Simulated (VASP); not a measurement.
# CoSi (NiAs type) (P6_3/mmc) in VASP: further runs

CoSi (NiAs type) is run at these levels: PBE; tasks: single point.

Program: VASP 6.6.1. These are calculated values, not measurements. Logs are shortened: lines on timing, memory, paths and dates and some standing lists are left out, and cuts for length are marked.

### Step 1. The cell of the first run

The structure is hexagonal, space group P6_3/mmc (No. 194). Conventional cell: a = 2.222 Å, b = 2.222 Å, c = 6.395 Å, α = 90.00°, β = 90.00°, γ = 120.00°. Co (site symmetry -3m) has 6 Si at 2.05 Å and 6 Co at 2.22 Å within 2.7 Å. Si (site symmetry -6m2) has 6 Co at 2.05 Å and 6 Si at 2.22 Å within 2.7 Å.

### Step 2. Single point, PBE

INCAR

```
PREC = Accurate ; ENCUT = 520
EDIFF = 1E-6 ; ISMEAR = -1
SIGMA = 0.08 ; LREAL = False
LASPH = True ; NELM = 80
ALGO = Normal ; ISIF = 2
LWAVE = False ; LCHARG = True
GGA = PE ; LELF = True
LVHAR = True ; NBANDS = 21
```

KPOINTS

```
regular mesh
0
Gamma
  12 12 7
```

POSCAR

```
CoSi
1.0
    2.2219361987      0.0000000000      0.0000000000
   -1.1109680993      1.9242531936      0.0000000000
    0.0000000000      0.0000000000      6.3952730058
Co Si
2 2
Direct
    0.0000000000      0.0000000000      0.0000000000
    0.0000000000      0.0000000000      0.5000000000
    0.3333333333      0.6666666667      0.2500000000
    0.6666666667      0.3333333333      0.7500000000
```

Potentials or basis: VASP PAW PBE potentials, release 64 (Co, Si).

Command:

```bash
cat potpaw_PBE.64/Co/POTCAR potpaw_PBE.64/Si/POTCAR > POTCAR
mpirun -np 1 vasp_std > vasp.out
```

OUTCAR:

```text
PREC = Accurate
   ENCUT = 520
   EDIFF = 1E-6
   ISMEAR = -1
   LREAL = False
   LASPH = True
   NELM = 80
   ISIF = 2
   GGA = PE

 ion  position               nearest neighbor table
   1  0.000  0.000  0.000-   3 2.05   4 2.05   3 2.05   4 2.05   4 2.05   3 2.05   4 3.02   3 3.02
                             3 3.02   4 3.02   3 3.02   4 3.02
   2  0.000  0.000  0.500-   3 2.05   4 2.05   3 2.05   4 2.05   4 2.05   3 2.05   4 3.02   3 3.02
                             3 3.02   4 3.02   3 3.02   4 3.02
   3  0.333  0.667  0.250-   1 2.05   2 2.05   1 2.05   2 2.05   1 2.05   2 2.05   1 3.02   2 3.02
                             1 3.02   2 3.02   1 3.02   2 3.02
   4  0.667  0.333  0.750-   1 2.05   2 2.05   1 2.05   2 2.05   1 2.05   2 2.05   1 3.02   2 3.02
                             1 3.02   2 3.02   1 3.02   2 3.02

  LATTYP: Found a hexagonal cell.
 ALAT       =     2.2219361987
 C/A-ratio  =     2.8782433130

  Lattice vectors:

 A1 = (   2.2219361987,   0.0000000000,   0.0000000000)
 A2 = (  -1.1109680993,   1.9242531936,   0.0000000000)
 A3 = (   0.0000000000,   0.0000000000,   6.3952730058)

Analysis of symmetry for initial positions (statically):
=====================================================================
 Subroutine PRICEL returns:
 Original cell was already a primitive cell.

 Routine SETGRP: Setting up the symmetry group for a
 hexagonal supercell.

 Subroutine GETGRP returns: Found 24 space group operations
 (whereof 12 operations were pure point group operations)
 out of a pool of 24 trial point group operations.

The static configuration has the point symmetry D_3d.
 The point group associated with its full space group is D_6h.

Analysis of symmetry for dynamics (positions and initial velocities):
=====================================================================
 Subroutine PRICEL returns:
 Original cell was already a primitive cell.

 Routine SETGRP: Setting up the symmetry group for a
 hexagonal supercell.

 Subroutine GETGRP returns: Found 24 space group operations
 (whereof 12 operations were pure point group operations)
 out of a pool of 24 trial point group operations.

The dynamic configuration has the point symmetry D_3d.
 The point group associated with its full space group is D_6h.

 Subroutine INISYM returns: Found 24 space group operations
 (whereof 12 operations are pure point group operations),
 and found     1 'primitive' translations

----------------------------------------------------------------------------------------

                                     Primitive cell

  volume of cell :      27.3434

  direct lattice vectors                    reciprocal lattice vectors
     2.221936199  0.000000000  0.000000000     0.450057927  0.259841065  0.000000000
    -1.110968099  1.924253194  0.000000000     0.000000000  0.519682131  0.000000000
     0.000000000  0.000000000  6.395273006     0.000000000  0.000000000  0.156365490

  length of vectors
     2.221936199  2.221936199  6.395273006     0.519682131  0.519682131  0.156365490

  position of ions in fractional coordinates (direct lattice)
     0.000000000  0.000000000  0.000000000
     0.000000000  0.000000000  0.500000000
     0.333333333  0.666666667  0.250000000
     0.666666667  0.333333333  0.750000000

  ion indices of the primitive-cell ions
   primitive index   ion index
                 1           1
                 2           2
                 3           3
                 4           4

----------------------------------------------------------------------------------------

 KPOINTS: regular mesh

Automatic generation of k-mesh.
 Grid dimensions read from file:
 generate k-points for:   12   12    7

 Generating k-lattice:

  Cartesian coordinates                     Fractional coordinates (reciprocal lattice)
     0.037504827  0.021653422  0.000000000     0.083333333  0.000000000  0.000000000
     0.000000000  0.043306844  0.000000000     0.000000000  0.083333333  0.000000000
     0.000000000  0.000000000  0.022337927     0.000000000  0.000000000  0.142857143

  Length of vectors
     0.043306844  0.043306844  0.022337927

  Shift w.r.t. Gamma in fractional coordinates (k-lattice)
     0.000000000  0.000000000  0.000000000

 Subroutine IBZKPT returns following result:
 ===========================================

 Found     76 irreducible k-points:

 Following reciprocal coordinates:
            Coordinates               Weight
  0.000000  0.000000  0.000000      1.000000
  0.083333 -0.000000  0.000000      6.000000
  0.166667  0.000000  0.000000      6.000000
  0.250000 -0.000000  0.000000      6.000000
  0.333333  0.000000  0.000000      6.000000
  0.416667  0.000000  0.000000      6.000000
[... 16 lines left out ...]
  0.250000 -0.000000  0.142857     12.000000
  0.333333  0.000000  0.142857     12.000000
 [... further k-points ...]
   k-points           NKPTS =     76   k-points in BZ     NKDIM =     76   number of bands    NBANDS=     21
   number of dos      NEDOS =    301   number of ions     NIONS =      4
   total plane-waves  NPLWV =  15552
   dimension x,y,z NGX =    18 NGY =   18 NGZ =   48
   dimension x,y,z NGXF=    36 NGYF=   36 NGZF=   96
   ions per type =               2   2
   NGX,Y,Z   is equivalent  to a cutoff of  13.47, 13.47, 12.48 a.u.
   NGXF,Y,Z  is equivalent  to a cutoff of  26.94, 26.94, 24.96 a.u.
 SYSTEM =  unknown system
   PREC   = accura    normal or accurate (medium, high low for compatibility)
   ISTART =      0    job   : 0-new  1-cont  2-samecut
   ICHARG =      2    charge: 1-file 2-atom 10-const
   ISPIN  =      1    spin polarized calculation?
   LNONCOLLINEAR =      F non collinear calculations
   LSORBIT =      F    spin-orbit coupling
   LASPH  =      T    aspherical Exc in radial PAW
   ENCUT  =  520.0 eV  38.22 Ry    6.18 a.u.   4.13  4.13 11.89*2*pi/ulx,y,z
   NELM   =     80;   NELMIN=  2; NELMDL= -5     # of ELM steps
   EDIFF  = 0.1E-05   stopping-criterion for ELM
   LREAL  =      F    real-space projection
   EDIFFG = 0.1E-04   stopping-criterion for IOM
   NSW    =      0    number of steps for IOM
   IBRION =     -1    ionic relax: 0-MD 1-quasi-New 2-CG
   NFREE  =      0    steps in history (QN), initial steepest desc. (CG)
   ISIF   =      2    stress and relaxation
   ISYM   =      2    0-nonsym 1-usesym 2-fastsym
   POTIM  = 0.5000    time-step for ionic-motion
   TEBEG  =    0.0;   TEEND  =   0.0 temperature during run
   PSTRESS=    0.0 pullay stress
   NELECT =      26.0000    total number of electrons
   NUPDOWN=      -1.0000    fix difference up-down
   EMIN   =  10.00;   EMAX   =-10.00  energy-range for DOS
   EFERMI =   0.00;   METHOD = LEGACY
   ISMEAR =    -1;   SIGMA  =   0.08  broadening in eV -4-tet -1-fermi 0-gaus
   EFERMI_NEDOS =   21; number of points for ismear=-14 and -15
   IALGO  =     38    algorithm
   IMIX   =      4    mixing-type and parameters
     AMIX     =   0.40;   BMIX     =  1.00
     AMIX_MAG =   1.60;   BMIX_MAG =  1.00
  volume/ion in A,a.u.               =       6.84        46.13
  Fermi-wavevector in a.u.,A,eV,Ry     =   1.609836  3.042149 35.260479  2.591572
  Thomas-Fermi vector in A             =   2.705482
   LORBIT       =      0    0 simple, 1 ext, 2 COOP (PROOUT), +10 PAW based schemes
   GGA     = PE    functional components
   LHFCALC =     F    Hartree Fock is set to
   AEXX    =    0.0000 exact exchange contribution
   IVDW    =     0    specifies the selected vdW correction
   LEPSILON=     F    determine dielectric tensor
   LRPA    =     F    only Hartree local field effects (RPA)
 non-spin polarized calculation
  energy-cutoff  :      520.00
  volume of cell :       27.34
 maximum number of plane-waves:       756
 NGX is ok and might be reduce to    18
   NGX =  9   NGY =  9   NGZ = 23

 number of electron      25.9999994 magnetization

 Free energy of the ion-electron system (eV)
  ---------------------------------------------------
  ext. energy  EPLUGINS =         0.00000000
  ---------------------------------------------------
  free energy    TOTEN  =       -15.89419892 eV

  energy without entropy =      -15.83530323  energy(sigma->0) =      -15.86475107

 E-fermi :  21.3440     XC(G=0): -15.4165

 val. band max:       21.3203752487   @ k =   0.2500   0.1667   0.1429
 cond. band min:      21.3472261748   @ k =   0.4167   0.0833   0.2857
 fundamental gap:      0.0268509261
 Fermi energy:        21.3440187683

 k-point     1 :       0.0000    0.0000    0.0000
  band No.  band energies     occupation
      1       2.3507      2.00000
      2       4.5006      2.00000
      3       9.0059      2.00000
      4      13.4932      2.00000
      5      15.9941      2.00000
      6      16.2862      2.00000
[... 13 lines left out ...]
     20      37.3679      0.00000
     21      39.4918      0.00000

 k-point     2 :       0.0833   -0.0000    0.0000
  band No.  band energies     occupation
      1       2.6276      2.00000
      2       4.7157      2.00000
      3       9.3156      2.00000
      4      13.7199      2.00000
      5      15.7065      2.00000
      6      16.3953      2.00000
[... 13 lines left out ...]
     20      36.4176      0.00000
     21      39.0218      0.00000

 k-point     3 :       0.1667    0.0000    0.0000
  band No.  band energies     occupation
      1       3.4443      2.00000
      2       5.3519      2.00000
      3      10.2020      2.00000
      4      14.2993      2.00000
      5      15.1174      2.00000
      6      16.6573      2.00000
[... 13 lines left out ...]
     20      35.2982      0.00000
     21      37.6075      0.00000
[... 457 lines left out ...]
 k-point    23 :       0.2500   -0.0000    0.1429
  band No.  band energies     occupation
      1       4.8198      2.00000
      2       6.2668      2.00000
      3      11.6728      2.00000
      4      14.2734      2.00000
      5      15.0302      2.00000
      6      16.2700      2.00000
[... 13 lines left out ...]
     20      34.2749      0.00000
     21      34.3687      0.00000

 k-point    24 :       0.3333    0.0000    0.1429
  band No.  band energies     occupation
      1       6.5496      2.00000
      2       7.6641      2.00000
      3      12.8734      2.00000
      4      13.9854      2.00000
      5      14.7975      2.00000
      6      15.5649      2.00000
[... 13 lines left out ...]
     20      33.0748      0.00000
     21      33.6164      0.00000

 [... further k-points ...]

------------------------ aborting loop because EDIFF is reached ----------------------------------------

  FORCE on cell =-STRESS in cart. coord.  units (eV):
  Direction    XX          YY          ZZ          XY          YZ          ZX
  --------------------------------------------------------------------------------------
  -------------------------------------------------------------------------------------
  Total       50.6347225     50.6347225     51.3519489      0.0000000      0.0000000      0.0000000
  in kB     2966.9219913   2966.9219911   3008.9475966      0.0000001      0.0000000      0.0000000
  external PRESSURE =    2980.9305263 kB  Pullay stress =       0.0000000 kB

 VOLUME and BASIS-vectors are now :
 -----------------------------------------------------------------------------
  energy-cutoff  :      520.00
  volume of cell :       27.34
      direct lattice vectors                 reciprocal lattice vectors
     2.221936199  0.000000000  0.000000000     0.450057927  0.259841065  0.000000000
    -1.110968099  1.924253194  0.000000000     0.000000000  0.519682131  0.000000000
     0.000000000  0.000000000  6.395273006     0.000000000  0.000000000  0.156365490

 POSITION                                       TOTAL-FORCE (eV/Angst)
 -----------------------------------------------------------------------------------
      0.00000      0.00000      0.00000         0.000000      0.000000     -0.000000
      0.00000      0.00000      3.19764        -0.000000      0.000000     -0.000000
     -0.00000      1.28284      1.59882         0.000000      0.000000      0.000000
      1.11097      0.64142      4.79645        -0.000000      0.000000      0.000000
 -----------------------------------------------------------------------------------
    total drift:                               -0.000000      0.000000      0.000000

  FREE ENERGIE OF THE ION-ELECTRON SYSTEM (eV)
  ---------------------------------------------------
  free  energy   TOTEN  =       -15.8941989182 eV

  energy  without entropy=      -15.8353032288  energy(sigma->0) =      -15.86475107
```

Wall time 21 s (1 thread of Intel Xeon 6975P-C (Granite Rapids), shared host); peak memory 0.17 GiB.

What came out:

```yaml
Free_energy: -15.8942 eV
Pressure: 298.1 GPa
Band_gap_on_the_k_mesh: zero (bands 13 and 14 overlap by 2.69 eV)
```

Caveat: the cell stands under pressure; the run has no spin polarisation. Spin polarisation is off, so any magnetic state and its effect on volume and gap are missing.

(Continued in part 2 of 2.)
